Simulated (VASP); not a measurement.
CdF2:

```
Cd F
1.0
     0.00000    2.70052    2.70052
     2.70052    0.00000    2.70052
     2.70052    2.70052    0.00000
Cd F
1 2
Cartesian
  0.0000 0.0000 0.0000
  1.3503 1.3503 1.3503
  4.0508 4.0508 4.0508
```

```yaml
Program: VASP 6.6.1
Task: relaxation of cell and atoms
Functional: LDA
Potentials_or_basis: VASP PAW LDA potentials, release 64 (Cd, F)
Cutoff: 600 eV
k_mesh: 6 × 6 × 6
Occupations: gaussian, width 0.02 eV
Spin: no spin polarisation
```

At the start: pressure -5.7 GPa; volume 13.13 Å³/atom.

Task: How do energy, volume and symmetry change on relaxing?

Result: Over 3 steps the energy falls by 12.0 meV/atom and the volume is 12.48 Å³/atom (-4.9 %); space group Fm-3m (No. 225, to 0.1 Å) before and after.

Step by step:
```csv
step,energy change (eV),largest force (eV/Å),pressure (GPa),volume (Å³)
1,0.0000,0.0000,-5.67,39.39
2,-0.0312,0.0000,2.36,36.80
3,-0.0360,0.0000,0.00,37.45
```

Final structure:
```
Cd F
1.0
     0.00000    2.65556    2.65556
     2.65556    0.00000    2.65556
     2.65556    2.65556    0.00000
Cd F
1 2
Direct
  0.00000 0.00000 0.00000
  0.25000 0.25000 0.25000
  0.75000 0.75000 0.75000
```

Cost: the LDA cell relaxation behind this (3 atoms in its input) needed 28 s of wall time on one MPI rank of Intel Xeon (Emerald Rapids). Launch command: `mpirun -np 1 vasp_std > vasp.out`. The host was shared, so the time is rough.
